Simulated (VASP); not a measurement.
SiO2:

```
Si O
1.0
     4.91656    0.00000    0.00000
    -2.45828    4.25786    0.00000
     0.00000    0.00000    5.43163
Si O
3 6
Direct
  0.46880 0.00000 0.66667
  0.53120 0.53120 0.00000
  0.00000 0.46880 0.33333
  0.73144 0.14454 0.45218
  0.85546 0.58690 0.11885
  0.41310 0.26856 0.78551
  0.26856 0.41310 0.21449
  0.58690 0.85546 0.88115
  0.14454 0.73144 0.54782
```

Base run:

| Property | Result |
| --- | --- |
| Program | VASP 6.6.1 |
| Functional | RPBE |
| Potentials or basis | VASP PAW PBE potentials, release 64 (Si, O) |
| Cutoff | 600 eV |
| k mesh | 6 × 6 × 5 |
| Occupations | fermi-dirac, width 0.05 eV |
| Spin | no spin polarisation |

Its results: band gap on the k mesh 6.18 eV (least direct gap 6.48 eV); pressure 8.4 GPa; largest force 0.368 eV/Å.

The run is repeated on the same cell with these changes: functional from RPBE to PBE; k mesh from 6 × 6 × 5 to 4 × 4 × 3. What comes out?

Band gap on the k mesh 5.97 eV (least direct gap 6.26 eV); pressure 5.5 GPa; largest force 0.275 eV/Å.

Several settings changed at once.

Caveats: the cell stands under pressure; an odd mesh through Γ misses points on the zone boundary, where band edges can lie; the PAW data sets were made with another functional, which shifts forces and pressure a little (at least some runs).

Wall times with 9 atoms in the input: PBE single point, 40 s; RPBE single point, 1.9 min. They ran on one MPI rank of Intel Xeon Platinum 8375C (Ice Lake). Launch command: `mpirun -np 1 vasp_std > vasp.out`. Each time covers all that its run computed. The hosts were shared with other jobs.
